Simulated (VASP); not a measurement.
Runs of VASP 6.6.1 on TaO2. The structure is tetragonal, space group P4_2/mnm (No. 136). The conventional cell has a = 5.007 Å, b = 5.007 Å, c = 2.876 Å, α = 90.00°, β = 90.00°, γ = 90.00°. Ta (site symmetry mmm) has 6 O at 2.02 to 2.09 Å within 2.7 Å. Within 2.7 Å of O (site symmetry m2m) lie 3 Ta at 2.02 to 2.09 Å. 

```tsv
k mesh	gap on the mesh (eV)	pressure (GPa)	largest force (eV/Å)
5 × 5 × 8	none	-13.1	0.25
6 × 6 × 10	none	(a)	0.32
2 × 2 × 3	none	-13.8	0.35
3 × 3 × 5	none	-12.6	0.64
4 × 4 × 6	none	-12.6	0.16
```

Alike in all rows: task single point; level LDA; potentials or basis VASP PAW LDA potentials, release 64 (Ta_pv, O); no spin polarisation; cell as given; cutoff (eV) 600; smearing fermi-dirac 0.05 eV.

Q: Fill in the values left out.

A: (a) -13.0.

Caveats: some runs use coarse meshes; spin-orbit coupling is left out, which moves the levels of the heavy elements; the cell stands under tension (at least some runs).

A k mesh can miss the band edges, and the runs leave out spin-orbit coupling on Ta.

A gap of «none» marks levels without a gap at the run's occupations.

Timing: 5 timed runs behind this (LDA single point; inputs of 6 atoms) needed 18 s to 2.1 min of wall time each (median 29 s), on one MPI rank of various AMD EPYC and Intel Xeon processors. Launch command: `mpirun -np 1 vasp_std > vasp.out`. The hosts were shared with other jobs.
